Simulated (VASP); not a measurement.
# SnGeTe2 (R-3m) in VASP: single point with LDA

Aim: the single point of SnGeTe2 with LDA.

Program: VASP 6.6.1. These are calculated values, not measurements. Logs are shortened: lines on timing, memory, paths and dates and some standing lists are left out, and cuts for length are marked.

### Step 1. The cell of the first run

It takes space group R-3m (No. 166, trigonal). Conventional cell: a = 4.362 Å, b = 4.362 Å, c = 21.444 Å, α = 90.00°, β = 90.00°, γ = 120.00°. Within 4.0 Å of Ge (site symmetry -3m) lie 6 Te at 3.02 Å. Sn (site symmetry -3m) has 6 Te at 3.16 Å and 6 Sn at 4.36 Å and 6 Ge at 4.37 Å within 4.4 Å. Te (site symmetry 3m) has 3 Ge at 3.02 Å and 3 Sn at 3.16 Å within 4.0 Å.

### Step 2. Single point, LDA

The input, INCAR:

```
SYSTEM = SnGeTe2
PREC = Accurate
ENCUT = 500
EDIFF = 1E-6
ISMEAR = 0
SIGMA = 0.01
LREAL = .False.
LASPH = .True.
NELM = 120
ALGO = Normal
ISIF = 2
LWAVE = .False.
LCHARG = .False.
GGA = CA
NBANDS = 28
GGA_COMPAT = .False.
```

The input, KPOINTS:

```
Automatic mesh
0
Gamma
  4 4 4
  0 0 0
```

The input, POSCAR:

```
SnGeTe2
1.0
    2.1809661033      1.2591813668      7.1479258129
   -2.1809661033      1.2591813668      7.1479258129
    0.0000000000     -2.5183627337      7.1479258129
Ge Sn Te
1 1 2
Direct
    1.0000000000      0.0000000000      0.0000000000
    0.5000000000      0.5000000000      0.5000000000
    0.2557924948      0.2557924948      0.2557924948
    0.7442075052      0.7442075052      0.7442075052
```

Potentials or basis: VASP PAW LDA potentials, release 64 (Ge_d, Sn_d, Te).

The run is started by

```bash
cat potpaw_LDA.64/Ge_d/POTCAR potpaw_LDA.64/Sn_d/POTCAR potpaw_LDA.64/Te/POTCAR > POTCAR
mpirun -np 1 vasp_std > vasp.out
```

OUTCAR:

```text
SYSTEM = SnGeTe2
   PREC = Accurate
   ENCUT = 500
   EDIFF = 1E-6
   ISMEAR = 0
   LREAL = .False.
   LASPH = .True.
   NELM = 120
   ISIF = 2
   GGA = CA

 ion  position               nearest neighbor table
   1  0.000  0.000  0.000-   4 3.02   4 3.02   3 3.02   3 3.02   4 3.02   3 3.02
   2  0.500  0.500  0.500-   3 3.16   3 3.16   4 3.16   4 3.16   3 3.16   4 3.16
   3  0.256  0.256  0.256-   1 3.02   1 3.02   1 3.02   2 3.16   2 3.16   2 3.16
   4  0.744  0.744  0.744-   1 3.02   1 3.02   1 3.02   2 3.16   2 3.16   2 3.16

  LATTYP: Found a trigonal (rhomboedric) cell.
 ALAT       =     7.5785878820
 COS(alpha) =     0.8343653307

  Lattice vectors:

 A1 = (   2.1809661033,   1.2591813668,   7.1479258129)
 A2 = (  -2.1809661033,   1.2591813668,   7.1479258129)
 A3 = (   0.0000000000,  -2.5183627337,   7.1479258129)

Analysis of symmetry for initial positions (statically):
=====================================================================
 Subroutine PRICEL returns:
 Original cell was already a primitive cell.

 Routine SETGRP: Setting up the symmetry group for a
 trigonal (rhombohedral) supercell.

 Subroutine GETGRP returns: Found 12 space group operations
 (whereof 12 operations were pure point group operations)
 out of a pool of 12 trial point group operations.

The static configuration has the point symmetry D_3d.

Analysis of symmetry for dynamics (positions and initial velocities):
=====================================================================
 Subroutine PRICEL returns:
 Original cell was already a primitive cell.

 Routine SETGRP: Setting up the symmetry group for a
 trigonal (rhombohedral) supercell.

 Subroutine GETGRP returns: Found 12 space group operations
 (whereof 12 operations were pure point group operations)
 out of a pool of 12 trial point group operations.

The dynamic configuration has the point symmetry D_3d.

 Subroutine INISYM returns: Found 12 space group operations
 (whereof 12 operations are pure point group operations),
 and found     1 'primitive' translations

----------------------------------------------------------------------------------------

                                     Primitive cell

  volume of cell :     117.7792

  direct lattice vectors                    reciprocal lattice vectors
     2.180966103  1.259181367  7.147925813     0.229256199  0.132361128  0.046633575
    -2.180966103  1.259181367  7.147925813    -0.229256199  0.132361128  0.046633575
     0.000000000 -2.518362734  7.147925813     0.000000000 -0.264722257  0.046633575

  length of vectors
     7.578587882  7.578587882  7.578587882     0.268798370  0.268798370  0.268798370

  position of ions in fractional coordinates (direct lattice)
     0.000000000  0.000000000  0.000000000
     0.500000000  0.500000000  0.500000000
     0.255792495  0.255792495  0.255792495
     0.744207505  0.744207505  0.744207505

  ion indices of the primitive-cell ions
   primitive index   ion index
                 1           1
                 2           2
                 3           3
                 4           4

----------------------------------------------------------------------------------------

 KPOINTS: Automatic mesh

Automatic generation of k-mesh.
 Grid dimensions read from file:
 generate k-points for:    4    4    4

 Generating k-lattice:

  Cartesian coordinates                     Fractional coordinates (reciprocal lattice)
     0.057314050  0.033090282  0.011658394     0.250000000  0.000000000  0.000000000
    -0.057314050  0.033090282  0.011658394     0.000000000  0.250000000  0.000000000
     0.000000000 -0.066180564  0.011658394     0.000000000  0.000000000  0.250000000

  Length of vectors
     0.067199592  0.067199592  0.067199592

  Shift w.r.t. Gamma in fractional coordinates (k-lattice)
     0.000000000  0.000000000  0.000000000

 Subroutine IBZKPT returns following result:
 ===========================================

 Found     13 irreducible k-points:

 Following reciprocal coordinates:
            Coordinates               Weight
  0.000000  0.000000  0.000000      1.000000
  0.250000  0.000000  0.000000      6.000000
  0.500000  0.000000  0.000000      3.000000
  0.250000  0.250000  0.000000      6.000000
  0.500000  0.250000  0.000000     12.000000
 -0.250000  0.250000  0.000000      6.000000
  0.500000  0.500000  0.000000      3.000000
  0.250000  0.250000  0.250000      2.000000
  0.500000  0.250000  0.250000      6.000000
 -0.250000  0.250000  0.250000      6.000000
  0.500000  0.500000  0.250000      6.000000
 -0.250000  0.500000  0.250000      6.000000
  0.500000  0.500000  0.500000      1.000000
   k-points           NKPTS =     13   k-points in BZ     NKDIM =     13   number of bands    NBANDS=     28
   number of dos      NEDOS =    301   number of ions     NIONS =      4
   total plane-waves  NPLWV = 175616
   dimension x,y,z NGX =    56 NGY =   56 NGZ =   56
   dimension x,y,z NGXF=   112 NGYF=  112 NGZF=  112
   ions per type =               1   1   2
   NGX,Y,Z   is equivalent  to a cutoff of  12.28, 12.28, 12.28 a.u.
   NGXF,Y,Z  is equivalent  to a cutoff of  24.57, 24.57, 24.57 a.u.
 SYSTEM =  SnGeTe2
   PREC   = accura    normal or accurate (medium, high low for compatibility)
   ISTART =      0    job   : 0-new  1-cont  2-samecut
   ICHARG =      2    charge: 1-file 2-atom 10-const
   ISPIN  =      1    spin polarized calculation?
   LNONCOLLINEAR =      F non collinear calculations
   LSORBIT =      F    spin-orbit coupling
   LASPH  =      T    aspherical Exc in radial PAW
   ENCUT  =  500.0 eV  36.75 Ry    6.06 a.u.  13.82 13.82 13.82*2*pi/ulx,y,z
   NELM   =    120;   NELMIN=  2; NELMDL= -5     # of ELM steps
   EDIFF  = 0.1E-05   stopping-criterion for ELM
   LREAL  =      F    real-space projection
   EDIFFG = 0.1E-04   stopping-criterion for IOM
   NSW    =      0    number of steps for IOM
   IBRION =     -1    ionic relax: 0-MD 1-quasi-New 2-CG
   NFREE  =      0    steps in history (QN), initial steepest desc. (CG)
   ISIF   =      2    stress and relaxation
   ISYM   =      2    0-nonsym 1-usesym 2-fastsym
   POTIM  = 0.5000    time-step for ionic-motion
   TEBEG  =    0.0;   TEEND  =   0.0 temperature during run
   PSTRESS=    0.0 pullay stress
   NELECT =      40.0000    total number of electrons
   NUPDOWN=      -1.0000    fix difference up-down
   EMIN   =  10.00;   EMAX   =-10.00  energy-range for DOS
   EFERMI =   0.00;   METHOD = LEGACY
   ISMEAR =     0;   SIGMA  =   0.01  broadening in eV -4-tet -1-fermi 0-gaus
   EFERMI_NEDOS =   21; number of points for ismear=-14 and -15
   IALGO  =     38    algorithm
   IMIX   =      4    mixing-type and parameters
     AMIX     =   0.40;   BMIX     =  1.00
     AMIX_MAG =   1.60;   BMIX_MAG =  1.00
  volume/ion in A,a.u.               =      29.44       198.70
  Fermi-wavevector in a.u.,A,eV,Ry     =   1.142191  2.158428 17.750159  1.304600
  Thomas-Fermi vector in A             =   2.278889
   LORBIT       =      0    0 simple, 1 ext, 2 COOP (PROOUT), +10 PAW based schemes
   GGA     = CA    functional components
   LHFCALC =     F    Hartree Fock is set to
   AEXX    =    0.0000 exact exchange contribution
   IVDW    =     0    specifies the selected vdW correction
   LEPSILON=     F    determine dielectric tensor
   LRPA    =     F    only Hartree local field effects (RPA)
 non-spin polarized calculation
 Gauss-broadening in eV      SIGMA  =   0.01
  energy-cutoff  :      500.00
  volume of cell :      117.78
 maximum number of plane-waves:      3008
   NGX = 27   NGY = 27   NGZ = 27

 number of electron      40.0000002 magnetization

 Free energy of the ion-electron system (eV)
  ---------------------------------------------------
  ext. energy  EPLUGINS =         0.00000000
  ---------------------------------------------------
  free energy    TOTEN  =       -17.89267209 eV

  energy without entropy =      -17.89267209  energy(sigma->0) =      -17.89267209

 E-fermi :   6.2409     XC(G=0):  -9.8407

 val. band max:        6.1346518875   @ k =   0.0000   0.0000   0.0000
 cond. band min:       6.3438518520   @ k =   0.5000   0.5000   0.0000
 fundamental gap:      0.2091999645
 Fermi energy:         6.2409096138

 k-point     1 :       0.0000    0.0000    0.0000
  band No.  band energies     occupation
      1     -18.9626      2.00000
      2     -18.9626      2.00000
      3     -18.9527      2.00000
      4     -18.9527      2.00000
      5     -18.9484      2.00000
      6     -15.5124      2.00000
[... 20 lines left out ...]
     27      11.2487      0.00000
     28      11.2908      0.00000

 k-point     2 :       0.2500    0.0000    0.0000
  band No.  band energies     occupation
      1     -18.9631      2.00000
      2     -18.9617      2.00000
      3     -18.9532      2.00000
      4     -18.9527      2.00000
      5     -18.9478      2.00000
      6     -15.5161      2.00000
[... 20 lines left out ...]
     27      10.7654      0.00000
     28      12.3447      0.00000

 k-point     3 :       0.5000    0.0000    0.0000
  band No.  band energies     occupation
      1     -18.9638      2.00000
      2     -18.9608      2.00000
      3     -18.9537      2.00000
      4     -18.9527      2.00000
      5     -18.9473      2.00000
      6     -15.5203      2.00000
[... 20 lines left out ...]
     27      10.6277      0.00000
     28      10.6440      0.00000

 k-point     4 :       0.2500    0.2500    0.0000
  band No.  band energies     occupation
      1     -18.9631      2.00000
      2     -18.9617      2.00000
      3     -18.9532      2.00000
      4     -18.9527      2.00000
      5     -18.9478      2.00000
      6     -15.5161      2.00000
[... 20 lines left out ...]
     27      10.6640      0.00000
     28      11.7133      0.00000

 k-point     5 :       0.5000    0.2500    0.0000
  band No.  band energies     occupation
      1     -18.9630      2.00000
      2     -18.9616      2.00000
      3     -18.9534      2.00000
      4     -18.9529      2.00000
      5     -18.9473      2.00000
      6     -15.5165      2.00000
[... 20 lines left out ...]
     27      11.2084      0.00000
     28      11.6134      0.00000

 k-point     6 :      -0.2500    0.2500    0.0000
  band No.  band energies     occupation
      1     -18.9630      2.00000
      2     -18.9615      2.00000
      3     -18.9534      2.00000
      4     -18.9529      2.00000
      5     -18.9473      2.00000
      6     -15.5164      2.00000
[... 20 lines left out ...]
     27      11.9775      0.00000
     28      12.0510      0.00000

 k-point     7 :       0.5000    0.5000    0.0000
  band No.  band energies     occupation
      1     -18.9638      2.00000
      2     -18.9608      2.00000
      3     -18.9537      2.00000
      4     -18.9527      2.00000
      5     -18.9472      2.00000
      6     -15.5203      2.00000
[... 20 lines left out ...]
     27      12.6663      0.00000
     28      14.4679      0.00000

 k-point     8 :       0.2500    0.2500    0.2500
  band No.  band energies     occupation
      1     -18.9626      2.00000
      2     -18.9626      2.00000
      3     -18.9527      2.00000
      4     -18.9527      2.00000
      5     -18.9484      2.00000
      6     -15.5124      2.00000
[... 20 lines left out ...]
     27      11.1408      0.00000
     28      11.6128      0.00000

 k-point     9 :       0.5000    0.2500    0.2500
  band No.  band energies     occupation
      1     -18.9631      2.00000
      2     -18.9617      2.00000
      3     -18.9532      2.00000
      4     -18.9527      2.00000
      5     -18.9478      2.00000
      6     -15.5161      2.00000
[... 20 lines left out ...]
     27      10.7008      0.00000
     28      12.2595      0.00000

 k-point    10 :      -0.2500    0.2500    0.2500
  band No.  band energies     occupation
      1     -18.9638      2.00000
      2     -18.9608      2.00000
      3     -18.9537      2.00000
      4     -18.9527      2.00000
      5     -18.9472      2.00000
      6     -15.5203      2.00000
[... 20 lines left out ...]
     27      11.9998      0.00000
     28      12.6863      0.00000

 k-point    11 :       0.5000    0.5000    0.2500
  band No.  band energies     occupation
      1     -18.9631      2.00000
      2     -18.9617      2.00000
      3     -18.9532      2.00000
      4     -18.9527      2.00000
      5     -18.9478      2.00000
      6     -15.5161      2.00000
[... 20 lines left out ...]
     27      10.0867      0.00000
     28      11.7399      0.00000

 k-point    12 :      -0.2500    0.5000    0.2500
  band No.  band energies     occupation
      1     -18.9630      2.00000
      2     -18.9615      2.00000
      3     -18.9534      2.00000
      4     -18.9529      2.00000
      5     -18.9473      2.00000
      6     -15.5165      2.00000
[... 20 lines left out ...]
     27      10.9003      0.00000
     28      10.9529      0.00000

 k-point    13 :       0.5000    0.5000    0.5000
  band No.  band energies     occupation
      1     -18.9625      2.00000
      2     -18.9625      2.00000
      3     -18.9527      2.00000
      4     -18.9527      2.00000
      5     -18.9484      2.00000
      6     -15.5124      2.00000
[... 20 lines left out ...]
     27      11.3197      0.00000
     28      11.9621      0.00000

------------------------ aborting loop because EDIFF is reached ----------------------------------------

  FORCE on cell =-STRESS in cart. coord.  units (eV):
  Direction    XX          YY          ZZ          XY          YZ          ZX
  --------------------------------------------------------------------------------------
  -------------------------------------------------------------------------------------
  Total       -2.0590433     -2.0590433     -2.1298149      0.0000000      0.0000000      0.0000000
  in kB      -28.0096432    -28.0096432    -28.9723654      0.0000000      0.0000000      0.0000000
  external PRESSURE =     -28.3305506 kB  Pullay stress =       0.0000000 kB

 VOLUME and BASIS-vectors are now :
 -----------------------------------------------------------------------------
  energy-cutoff  :      500.00
  volume of cell :      117.78
      direct lattice vectors                 reciprocal lattice vectors
     2.180966103  1.259181367  7.147925813     0.229256199  0.132361128  0.046633575
    -2.180966103  1.259181367  7.147925813    -0.229256199  0.132361128  0.046633575
     0.000000000 -2.518362734  7.147925813     0.000000000 -0.264722257  0.046633575

 POSITION                                       TOTAL-FORCE (eV/Angst)
 -----------------------------------------------------------------------------------
      0.00000      0.00000      0.00000        -0.000000     -0.000000      0.000000
      0.00000     -0.00000     10.72189         0.000000     -0.000000      0.000000
      0.00000     -0.00000      5.48516        -0.000000     -0.000000      0.058377
      0.00000     -0.00000     15.95862        -0.000000      0.000000     -0.058377
 -----------------------------------------------------------------------------------
    total drift:                               -0.000000     -0.000000      0.000000

  FREE ENERGIE OF THE ION-ELECTRON SYSTEM (eV)
  ---------------------------------------------------
  free  energy   TOTEN  =       -17.8926720948 eV

  energy  without entropy=      -17.8926720948  energy(sigma->0) =      -17.89267209
```

Run time: 80 s. Hardware: 1 thread of Intel Xeon (Emerald Rapids), shared host; peak memory 0.34 GiB.

What came out:

```
Free energy            : -17.8927 eV
Pressure               : -2.8 GPa
Largest force          : 0.058 eV/Å
Band gap on the k mesh : 0.21 eV (least direct gap 0.24 eV)
```

Forces in eV/Å, atoms in the order of the input:
```
Ge   0.000  0.000  0.000
Sn   0.000  0.000  0.000
Te   0.000  0.000  0.058
Te   0.000  0.000 -0.058
```

Stress tensor (GPa, compression positive):
```
-2.80  0.00  0.00
 0.00 -2.80  0.00
 0.00  0.00 -2.90
```

Caveat: the k points lie up to 0.42 Å⁻¹ apart; spin-orbit coupling is left out, which moves the levels of the heavy elements. A k mesh can miss the band edges.
